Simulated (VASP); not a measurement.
# HCl in VASP: a series of runs, part 2 of 2

VASP 6.6.1.

**3. Single point, LDA**

This run uses another cell than the first one, of 11.35 Å³/atom.

INCAR

```
ALGO = Normal
EDIFF = 1E-6
ENCUT = 500
GGA_COMPAT = False
ISIF = 2
ISMEAR = 0
LASPH = True
LCHARG = True
LELF = True
LREAL = False
LVHAR = True
LWAVE = False
NBANDS = 11
NELM = 120
PREC = Accurate
SIGMA = 0.01
```

KPOINTS

```
k-points
0
Gamma
  10 10 10
```

POSCAR

```
HCl
1.0
   -1.5876386192      1.5876388850      2.2505376003
    1.5876386192     -1.5876388850      2.2505376003
    1.5876386192      1.5876388850     -2.2505376003
H Cl
1 1
Direct
    0.6882640117      0.6882640117      0.0000000000
    0.9797359883      0.9797359883      0.0000000000
```

Potentials or basis: VASP PAW LDA potentials, release 64 (H, Cl).

Started as:

```
$ cat potpaw_LDA.64/H/POTCAR potpaw_LDA.64/Cl/POTCAR > POTCAR
$ mpirun -np 1 vasp_std > vasp.out
```

OUTCAR:

```text
EDIFF = 1E-6
   ENCUT = 500
   ISIF = 2
   ISMEAR = 0
   LASPH = True
   LREAL = False
   NELM = 120
   PREC = Accurate

 ion  position               nearest neighbor table
   1  0.688  0.688  0.000-   2 1.31
   2  0.980  0.980  0.000-   1 1.31

  LATTYP: Found a body centered tetragonal cell.
 ALAT       =     3.1752772384
 C/A-ratio  =     1.4175377023

  Lattice vectors:

 A1 = (  -1.5876386192,   1.5876388850,   2.2505376003)
[... 521 lines left out ...]

------------------------ aborting loop because EDIFF is reached ----------------------------------------

  FORCE on cell =-STRESS in cart. coord.  units (eV):
  Direction    XX          YY          ZZ          XY          YZ          ZX
  --------------------------------------------------------------------------------------
  -------------------------------------------------------------------------------------
  Total        1.6747358      1.6747364      1.5771417      0.0000000     -0.0000000      0.0000000
  in kB      118.2516589    118.2516985    111.3606196      0.0000000     -0.0000000      0.0000000
  external PRESSURE =     115.9546590 kB  Pullay stress =       0.0000000 kB

 VOLUME and BASIS-vectors are now :
 -----------------------------------------------------------------------------
  energy-cutoff  :      500.00
  volume of cell :       22.69
      direct lattice vectors                 reciprocal lattice vectors
    -1.587638619  1.587638885  2.250537600     0.000000000  0.314933077  0.222169139
     1.587638619 -1.587638885  2.250537600     0.314933130  0.000000000  0.222169139
     1.587638619  1.587638885 -2.250537600     0.314933130  0.314933077  0.000000000

 POSITION                                       TOTAL-FORCE (eV/Angst)
 -----------------------------------------------------------------------------------
      0.00000      0.00000      3.09793        -0.000000     -0.000000      0.079060
      0.00000      0.00000      4.40987         0.000000      0.000000     -0.079060
 -----------------------------------------------------------------------------------
    total drift:                                0.000001      0.000001     -0.000070

  FREE ENERGIE OF THE ION-ELECTRON SYSTEM (eV)
  ---------------------------------------------------
  free  energy   TOTEN  =        -6.3778280819 eV

  energy  without entropy=       -6.3778280819  energy(sigma->0) =       -6.37782808
```

OSZICAR:

```text
N       E                     dE             d eps       ncg     rms          rms(c)
DAV:   1     0.179077429046E+02    0.17908E+02   -0.36826E+03  2260   0.595E+02
DAV:   2    -0.570609098615E+01   -0.23614E+02   -0.22491E+02  2937   0.111E+02
DAV:   3    -0.652259185874E+01   -0.81650E+00   -0.81514E+00  2781   0.186E+01
DAV:   4    -0.652559937431E+01   -0.30075E-02   -0.30072E-02  2594   0.143E+00
DAV:   5    -0.652561615105E+01   -0.16777E-04   -0.16777E-04  2790   0.107E-01    0.859E+00
DAV:   6    -0.640755996873E+01    0.11806E+00   -0.15113E-01  2473   0.199E+00    0.505E+00
DAV:   7    -0.637906463815E+01    0.28495E-01   -0.10654E-01  2576   0.176E+00    0.888E-01
DAV:   8    -0.637782746973E+01    0.12372E-02   -0.84388E-03  2478   0.582E-01    0.188E-01
DAV:   9    -0.637783912430E+01   -0.11655E-04   -0.30293E-04  2676   0.129E-01    0.664E-02
DAV:  10    -0.637782783749E+01    0.11287E-04   -0.26179E-05  2565   0.280E-02    0.169E-02
DAV:  11    -0.637782808191E+01   -0.24441E-06   -0.41850E-06  2601   0.128E-02
   1 F= -.63778281E+01 E0= -.63778281E+01  d E =-.617024E-21
```

stdout:

```text
POSCAR found type information on POSCAR H Cl
 POSCAR found :  2 types and       2 ions
 scaLAPACK will be used
 LDA part: xc-table for (Slater(with rela. corr.)+CA(PZ))
 , standard interpolation
 POSCAR, INCAR and KPOINTS ok, starting setup
 FFT: planning ... GRIDC
 FFT: planning ... GRID_SOFT
 FFT: planning ... GRID
 WAVECAR not read
 entering main loop
```

Run time: 19 s. Hardware: 1 thread of Intel Xeon (Emerald Rapids), shared host; peak memory 0.13 GiB.

Results:

```yaml
Free_energy: -6.3778 eV
Pressure: 11.6 GPa
Largest_force: 0.079 eV/Å
Band_gap_on_the_k_mesh: 2.61 eV (least direct gap 4.55 eV)
```

Forces on the atoms (eV/Å):
```
H    0.000  0.000  0.079
Cl   0.000  0.000 -0.079
```

Levels at points of the mesh, in eV from the valence-band top:
```tsv
k point	band 2	band 3	band 4	band 5	band 6	band 7
(0.00, 0.00, 0.00)	-3.35	0.00	0.00	5.15	11.54	11.54
(0.50, 0.00, 0.00)	-7.17	-2.01	-0.64	6.35	8.55	11.24
(0.50, 0.50, 0.00)	-5.20	-4.82	-1.73	3.49	7.03	15.36
(0.50, 0.50, 0.50)	-7.86	-1.94	-1.94	2.61	7.92	16.42
```

Caveat: the cell stands under pressure.

**4. Single point, LDA**

This run uses another cell than the first one, of 8.80 Å³/atom.

INCAR

```
SYSTEM = HCl
ALGO = Normal
EDIFF = 1E-6
ENCUT = 500
GGA = CA
GGA_COMPAT = .False.
ISIF = 2
ISMEAR = 0
LASPH = .True.
LCHARG = .True.
LELF = .True.
LREAL = .False.
LVHAR = .True.
LWAVE = .False.
NBANDS = 11
NELM = 120
PREC = Accurate
SIGMA = 0.01
```

KPOINTS

```
k-points
0
Gamma
  10 10 10
  0 0 0
```

POSCAR

```
HCl
1.0
   -1.4536161319      1.4536165755      2.0822507235
    1.4536161319     -1.4536165755      2.0822507235
    1.4536161319      1.4536165755     -2.0822507235
H Cl
1 1
Direct
    0.6765221156      0.6765221156      0.0000000000
    0.9914778844      0.9914778844      0.0000000000
```

Potentials or basis: VASP PAW LDA potentials, release 64 (H, Cl).

Started as:

```
$ cat potpaw_LDA.64/H/POTCAR potpaw_LDA.64/Cl/POTCAR > POTCAR
$ mpirun -np 1 vasp_std > vasp.out
```

OUTCAR:

```text
SYSTEM = HCl
   EDIFF = 1E-6
   ENCUT = 500
   GGA = CA
   ISIF = 2
   ISMEAR = 0
   LASPH = .True.
   LREAL = .False.
   NELM = 120
   PREC = Accurate

 ion  position               nearest neighbor table
   1  0.677  0.677  0.000-   2 1.31
   2  0.991  0.991  0.000-   1 1.31

  LATTYP: Found a body centered tetragonal cell.
 ALAT       =     2.9072322638
 C/A-ratio  =     1.4324625861

  Lattice vectors:

 A1 = (  -1.4536161319,   1.4536165755,   2.0822507235)
[... 522 lines left out ...]

------------------------ aborting loop because EDIFF is reached ----------------------------------------

  FORCE on cell =-STRESS in cart. coord.  units (eV):
  Direction    XX          YY          ZZ          XY          YZ          ZX
  --------------------------------------------------------------------------------------
  -------------------------------------------------------------------------------------
  Total        4.3654258      4.3654285      4.2696586      0.0000000     -0.0000000      0.0000000
  in kB      397.4153011    397.4155436    388.6969414      0.0000000     -0.0000000      0.0000000
  external PRESSURE =     394.5092620 kB  Pullay stress =       0.0000000 kB

 VOLUME and BASIS-vectors are now :
 -----------------------------------------------------------------------------
  energy-cutoff  :      500.00
  volume of cell :       17.60
      direct lattice vectors                 reciprocal lattice vectors
    -1.453616132  1.453616575  2.082250724     0.000000000  0.343969661  0.240124781
     1.453616132 -1.453616575  2.082250724     0.343969765  0.000000000  0.240124781
     1.453616132  1.453616575 -2.082250724     0.343969765  0.343969661  0.000000000

 POSITION                                       TOTAL-FORCE (eV/Angst)
 -----------------------------------------------------------------------------------
      0.00000      0.00000      2.81738        -0.000000     -0.000000      0.078859
      0.00000      0.00000      4.12901         0.000000      0.000000     -0.078859
 -----------------------------------------------------------------------------------
    total drift:                                0.000001      0.000001      0.000158

  FREE ENERGIE OF THE ION-ELECTRON SYSTEM (eV)
  ---------------------------------------------------
  free  energy   TOTEN  =        -5.6353408460 eV

  energy  without entropy=       -5.6353408460  energy(sigma->0) =       -5.63534085
```

stdout:

```text
POSCAR found type information on POSCAR H Cl
 POSCAR found :  2 types and       2 ions
 scaLAPACK will be used
 LDA part: xc-table for (Slater(with rela. corr.)+CA(PZ))
 , standard interpolation
 POSCAR, INCAR and KPOINTS ok, starting setup
 FFT: planning ... GRIDC
 FFT: planning ... GRID_SOFT
 FFT: planning ... GRID
 WAVECAR not read
 entering main loop
```

Run time: 17 s. Hardware: 1 thread of Intel Xeon 8481C, shared host; peak memory 0.13 GiB.

Results:

| Property | Result |
| --- | --- |
| Free energy | -5.6353 eV |
| Pressure | 39.5 GPa |
| Largest force | 0.079 eV/Å |
| Band gap on the k mesh | 0.68 eV (least direct gap 3.55 eV) |

Forces on the atoms (eV/Å):
```
H    0.000  0.000  0.079
Cl   0.000  0.000 -0.079
```

Caveat: the cell stands under pressure; semilocal functionals underestimate gaps, and a narrow one can read as zero.

**5. The runs side by side**

```csv
task,cell,gap on the mesh (eV),pressure (GPa),largest force (eV/Å)
relaxation of cell and atoms,"relaxed to 30 GPa from a = 3.568 Å, angles 119.3, 119.3, 91.3°, 2 atoms, atomic positions A",1.26,30.0,-
single point,"a = 3.179 Å, angles 120.1, 120.1, 89.9°, 2 atoms, atomic positions B",2.61,11.6,0.08
single point,"a = 2.926 Å, angles 120.4, 120.4, 89.3°, 2 atoms, atomic positions B",0.68,39.5,0.08
```

Alike in all rows: level LDA; potentials or basis VASP PAW LDA potentials, release 64 (H, Cl); no spin polarisation; k mesh 10 × 10 × 10; cutoff (eV) 500; smearing gaussian 0.01 eV.

Caveats: the cell stands under pressure (at least some runs); the cell is relaxed towards a set pressure, so the run minimises the enthalpy, not the energy (at least some runs); the volume moved by over 15 % at a fixed basis, so the end points are rough (at least some runs); semilocal functionals underestimate gaps, and a narrow one can read as zero (at least some runs).

Absolute energies hang on the potentials; compare differences alone.
